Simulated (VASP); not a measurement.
# W (C2/c) in VASP: single point with PBEsol

Aim: the single point of W with PBEsol.

All numbers are computed with VASP 6.6.1; they aren't measurements. Logs are shortened: lines on timing, memory, paths and dates and some standing lists are left out, and cuts for length are marked.

## (1) The cell of the first run

The typed cell holds 2 atoms: a = 2.984 Å, b = 2.984 Å, c = 4.689 Å, α = 97.29°, β = 97.29°, γ = 126.90°.

## (2) Single point, PBEsol

Contents of INCAR:

```
SYSTEM = W
PREC = Accurate
ENCUT = 500
EDIFF = 1E-6
ISMEAR = -1
SIGMA = 0.1
LREAL = .False.
LASPH = .True.
NELM = 120
ALGO = Normal
ISIF = 2
LWAVE = .False.
LCHARG = .True.
GGA = PS
LELF = .True.
LVHAR = .True.
NBANDS = 21
GGA_COMPAT = .False.
```

Contents of KPOINTS:

```
regular mesh
0
Gamma
  22 22 12
  0 0 0
```

Contents of POSCAR:

```
W
1.0
   -1.8875023084      1.8879129919      1.3339091072
    1.8879129919     -1.8875023084      1.3339091072
    3.1791218809      3.1791218809     -1.3331569396
W
2
Direct
    0.0000596827      0.9999403173      0.0000000000
    0.7499403173      0.2500596827      0.5000000000
```

Potentials or basis: VASP PAW PBE potentials, release 64 (W_sv).

Run with:

```
$ cat potpaw_PBE.64/W_sv/POTCAR > POTCAR
$ mpirun -np 1 vasp_std > vasp.out
```

OUTCAR:

```text
SYSTEM = W
   PREC = Accurate
   ENCUT = 500
   EDIFF = 1E-6
   ISMEAR = -1
   LREAL = .False.
   LASPH = .True.
   NELM = 120
   ISIF = 2
   GGA = PS

 ion  position               nearest neighbor table
   1  0.000  1.000  0.000-   2 2.70   2 2.70   2 2.70   2 2.70   2 3.29   2 3.29   2 3.29   2 3.29

   2  0.750  0.250  0.500-   1 2.70   1 2.70   1 2.70   1 2.70   1 3.29   1 3.29   1 3.29   1 3.29

  LATTYP: Found a base centered monoclinic cell.
 ALAT       =     2.6678182776
 B/A-ratio  =     2.0013520284
 C/A-ratio  =     1.7577845632
 COS(beta)  =    -0.2840798349

  Lattice vectors:

 A1 = (  -1.8875023084,   1.8879129919,   1.3339091072)
 A2 = (   1.8879129919,  -1.8875023084,   1.3339091072)
 A3 = (   3.1791218809,   3.1791218809,  -1.3331569396)

Analysis of symmetry for initial positions (statically):
=====================================================================
 Subroutine PRICEL returns:
 Original cell was already a primitive cell.

 Routine SETGRP: Setting up the symmetry group for a
 base centered monoclinic supercell.

 Subroutine GETGRP returns: Found  4 space group operations
 (whereof  2 operations were pure point group operations)
 out of a pool of  4 trial point group operations.

The static configuration has the point symmetry C_2 .
 The point group associated with its full space group is C_2h.

Analysis of symmetry for dynamics (positions and initial velocities):
=====================================================================
 Subroutine PRICEL returns:
 Original cell was already a primitive cell.

 Routine SETGRP: Setting up the symmetry group for a
 base centered monoclinic supercell.

 Subroutine GETGRP returns: Found  4 space group operations
 (whereof  2 operations were pure point group operations)
 out of a pool of  4 trial point group operations.

The dynamic configuration has the point symmetry C_2 .
 The point group associated with its full space group is C_2h.

 Subroutine INISYM returns: Found  4 space group operations
 (whereof  2 operations are pure point group operations),
 and found     1 'primitive' translations

----------------------------------------------------------------------------------------

                                     Primitive cell

  volume of cell :      32.0226

  direct lattice vectors                    reciprocal lattice vectors
    -1.887502308  1.887912992  1.333909107    -0.053847110  0.211024413  0.374813938
     1.887912992 -1.887502308  1.333909107     0.211024413 -0.053847110  0.374813938
     3.179121881  3.179121881 -1.333156940     0.157265982  0.157265982 -0.000048419

  length of vectors
     2.984324703  2.984324703  4.689449786     0.433493139  0.433493139  0.222407690

  position of ions in fractional coordinates (direct lattice)
     0.000059683  0.999940317  0.000000000
     0.749940317  0.250059683  0.500000000

  ion indices of the primitive-cell ions
   primitive index   ion index
                 1           1
                 2           2

----------------------------------------------------------------------------------------

 KPOINTS: regular mesh

Automatic generation of k-mesh.
 Grid dimensions read from file:
 generate k-points for:   22   22   12

 Generating k-lattice:

  Cartesian coordinates                     Fractional coordinates (reciprocal lattice)
    -0.002447596  0.009592019  0.017036997     0.045454545 -0.000000000  0.000000000
     0.009592019 -0.002447596  0.017036997    -0.000000000  0.045454545  0.000000000
     0.013105499  0.013105499 -0.000004035     0.000000000  0.000000000  0.083333333

  Length of vectors
     0.019704234  0.019704234  0.018533974

  Shift w.r.t. Gamma in fractional coordinates (k-lattice)
     0.000000000  0.000000000  0.000000000

 Subroutine IBZKPT returns following result:
 ===========================================

 Found   1531 irreducible k-points:

 Following reciprocal coordinates:
            Coordinates               Weight
  0.000000  0.000000  0.000000      1.000000
  0.045455 -0.000000  0.000000      4.000000
  0.090909 -0.000000  0.000000      4.000000
  0.136364  0.000000  0.000000      4.000000
  0.181818  0.000000  0.000000      4.000000
  0.227273  0.000000  0.000000      4.000000
[... 16 lines left out ...]
  0.500000  0.045455  0.000000      4.000000
 -0.454545  0.045455 -0.000000      4.000000
 [... further k-points ...]
   k-points           NKPTS =   1531   k-points in BZ     NKDIM =   1531   number of bands    NBANDS=     21
   number of dos      NEDOS =    301   number of ions     NIONS =      2
   total plane-waves  NPLWV =  20736
   dimension x,y,z NGX =    24 NGY =   24 NGZ =   36
   dimension x,y,z NGXF=    48 NGYF=   48 NGZF=   72
   ions per type =               2
   NGX,Y,Z   is equivalent  to a cutoff of  13.37, 13.37, 12.76 a.u.
   NGXF,Y,Z  is equivalent  to a cutoff of  26.74, 26.74, 25.52 a.u.
 SYSTEM =  W
   PREC   = accura    normal or accurate (medium, high low for compatibility)
   ISTART =      0    job   : 0-new  1-cont  2-samecut
   ICHARG =      2    charge: 1-file 2-atom 10-const
   ISPIN  =      1    spin polarized calculation?
   LNONCOLLINEAR =      F non collinear calculations
   LSORBIT =      F    spin-orbit coupling
   LASPH  =      T    aspherical Exc in radial PAW
   ENCUT  =  500.0 eV  36.75 Ry    6.06 a.u.   5.44  5.44  8.55*2*pi/ulx,y,z
   NELM   =    120;   NELMIN=  2; NELMDL= -5     # of ELM steps
   EDIFF  = 0.1E-05   stopping-criterion for ELM
   LREAL  =      F    real-space projection
   EDIFFG = 0.1E-04   stopping-criterion for IOM
   NSW    =      0    number of steps for IOM
   IBRION =     -1    ionic relax: 0-MD 1-quasi-New 2-CG
   NFREE  =      0    steps in history (QN), initial steepest desc. (CG)
   ISIF   =      2    stress and relaxation
   ISYM   =      2    0-nonsym 1-usesym 2-fastsym
   POTIM  = 0.5000    time-step for ionic-motion
   TEBEG  =    0.0;   TEEND  =   0.0 temperature during run
   PSTRESS=    0.0 pullay stress
   NELECT =      28.0000    total number of electrons
   NUPDOWN=      -1.0000    fix difference up-down
   EMIN   =  10.00;   EMAX   =-10.00  energy-range for DOS
   EFERMI =   0.00;   METHOD = LEGACY
   ISMEAR =    -1;   SIGMA  =   0.10  broadening in eV -4-tet -1-fermi 0-gaus
   EFERMI_NEDOS =   21; number of points for ismear=-14 and -15
   IALGO  =     38    algorithm
   IMIX   =      4    mixing-type and parameters
     AMIX     =   0.40;   BMIX     =  1.00
     AMIX_MAG =   1.60;   BMIX_MAG =  1.00
  volume/ion in A,a.u.               =      16.01       108.05
  Fermi-wavevector in a.u.,A,eV,Ry     =   1.565461  2.958291 33.343343  2.450667
  Thomas-Fermi vector in A             =   2.667933
   LORBIT       =      0    0 simple, 1 ext, 2 COOP (PROOUT), +10 PAW based schemes
   GGA     = PS    functional components
   LHFCALC =     F    Hartree Fock is set to
   AEXX    =    0.0000 exact exchange contribution
   IVDW    =     0    specifies the selected vdW correction
   LEPSILON=     F    determine dielectric tensor
   LRPA    =     F    only Hartree local field effects (RPA)
 non-spin polarized calculation
  energy-cutoff  :      500.00
  volume of cell :       32.02
 maximum number of plane-waves:       831
 NGX is ok and might be reduce to    24

 number of electron      27.9999999 magnetization

 Free energy of the ion-electron system (eV)
  ---------------------------------------------------
  ext. energy  EPLUGINS =         0.00000000
  ---------------------------------------------------
  free energy    TOTEN  =       -27.02997637 eV

  energy without entropy =      -26.99473047  energy(sigma->0) =      -27.01235342

 E-fermi :  10.8271     XC(G=0): -13.6846

 val. band max:       10.8237806028   @ k =   0.0455  -0.0000   0.1667
 cond. band min:      10.8291206883   @ k =  -0.0909  -0.1818   0.1667
 fundamental gap:      0.0053400855
 Fermi energy:        10.8270999406

 k-point     1 :       0.0000    0.0000    0.0000
  band No.  band energies     occupation
      1     -62.9793      2.00000
      2     -62.8269      2.00000
      3     -27.8813      2.00000
      4     -27.0036      2.00000
      5     -26.6512      2.00000
      6     -26.5280      2.00000
[... 13 lines left out ...]
     20      16.1996      0.00000
     21      21.9047      0.00000

 k-point     2 :       0.0455   -0.0000    0.0000
  band No.  band energies     occupation
      1     -62.9765      2.00000
      2     -62.8255      2.00000
      3     -27.8724      2.00000
      4     -27.0069      2.00000
      5     -26.6571      2.00000
      6     -26.5527      2.00000
[... 13 lines left out ...]
     20      16.2263      0.00000
     21      21.8511      0.00000

 k-point     3 :       0.0909   -0.0000    0.0000
  band No.  band energies     occupation
      1     -62.9686      2.00000
      2     -62.8215      2.00000
      3     -27.8462      2.00000
      4     -27.0168      2.00000
      5     -26.6828      2.00000
      6     -26.6224      2.00000
[... 13 lines left out ...]
     20      16.3772      0.00000
     21      21.7463      0.00000

 k-point     4 :       0.1364    0.0000    0.0000
  band No.  band energies     occupation
      1     -62.9560      2.00000
      2     -62.8153      2.00000
      3     -27.8050      2.00000
      4     -27.0340      2.00000
      5     -26.7721      2.00000
      6     -26.7321      2.00000
[... 13 lines left out ...]
     20      16.8244      0.00000
     21      21.6525      0.00000

 k-point     5 :       0.1818    0.0000    0.0000
  band No.  band energies     occupation
      1     -62.9395      2.00000
      2     -62.8074      2.00000
      3     -27.7525      2.00000
      4     -27.0656      2.00000
      5     -26.9108      2.00000
      6     -26.8653      2.00000
[... 13 lines left out ...]
     20      17.4519      0.00000
     21      21.6347      0.00000
[... 382 lines left out ...]
     20      18.4201      0.00000
     21      21.4080      0.00000

 k-point    22 :       0.4545    0.0455    0.0000
  band No.  band energies     occupation
      1     -62.8345      2.00000
      2     -62.7680      2.00000
      3     -27.8351      2.00000
      4     -27.7262      2.00000
      5     -27.3396      2.00000
      6     -27.0011      2.00000
[... 13 lines left out ...]
     20      17.8695      0.00000
     21      21.0358      0.00000

 k-point    23 :       0.5000    0.0455    0.0000
  band No.  band energies     occupation
      1     -62.8356      2.00000
      2     -62.7695      2.00000
      3     -27.8211      2.00000
      4     -27.7126      2.00000
      5     -27.3357      2.00000
      6     -26.9723      2.00000
[... 13 lines left out ...]
     20      18.3739      0.00000
     21      20.9713      0.00000

 k-point    24 :      -0.4545    0.0455   -0.0000
  band No.  band energies     occupation
      1     -62.8432      2.00000
      2     -62.7725      2.00000
      3     -27.7638      2.00000
      4     -27.6668      2.00000
      5     -27.3347      2.00000
      6     -27.0005      2.00000
[... 13 lines left out ...]
     20      18.5702      0.00000
     21      21.2707      0.00000

 [... further k-points ...]
[... 5 lines left out ...]
  --------------------------------------------------------------------------------------
  -------------------------------------------------------------------------------------
  Total        0.1141016      0.1141016      0.1120785     -0.0078603     -0.0031609     -0.0031608
  in kB        5.7088189      5.7088189      5.6075979     -0.3932726     -0.1581464     -0.1581430
  external PRESSURE =       5.6750786 kB  Pullay stress =       0.0000000 kB

 VOLUME and BASIS-vectors are now :
 -----------------------------------------------------------------------------
  energy-cutoff  :      500.00
  volume of cell :       32.02
      direct lattice vectors                 reciprocal lattice vectors
    -1.887502308  1.887912992  1.333909107    -0.053847110  0.211024413  0.374813938
     1.887912992 -1.887502308  1.333909107     0.211024413 -0.053847110  0.374813938
     3.179121881  3.179121881 -1.333156940     0.157265982  0.157265982 -0.000048419

 POSITION                                       TOTAL-FORCE (eV/Angst)
 -----------------------------------------------------------------------------------
      1.88769     -1.88728      1.33391         0.000628     -0.000628      0.000000
      0.64614      2.53339      0.66733        -0.000628      0.000628     -0.000000
 -----------------------------------------------------------------------------------
    total drift:                                0.000000      0.000000     -0.000000

  FREE ENERGIE OF THE ION-ELECTRON SYSTEM (eV)
  ---------------------------------------------------
  free  energy   TOTEN  =       -27.0299763678 eV

  energy  without entropy=      -26.9947304686  energy(sigma->0) =      -27.01235342
```

Wall time 19 min (1 thread of Intel Xeon 8259CL, shared host); peak memory 0.79 GiB.

Results:

| Quantity | Value |
| --- | --- |
| Free energy | -27.0300 eV |
| Pressure | 0.6 GPa |
| Band gap on the k mesh | zero (bands 14 and 15 overlap by 1.30 eV) |

Caveat: the PAW data sets were made with another functional, which shifts forces and pressure a little; spin-orbit coupling is left out, which moves the levels of the heavy elements.
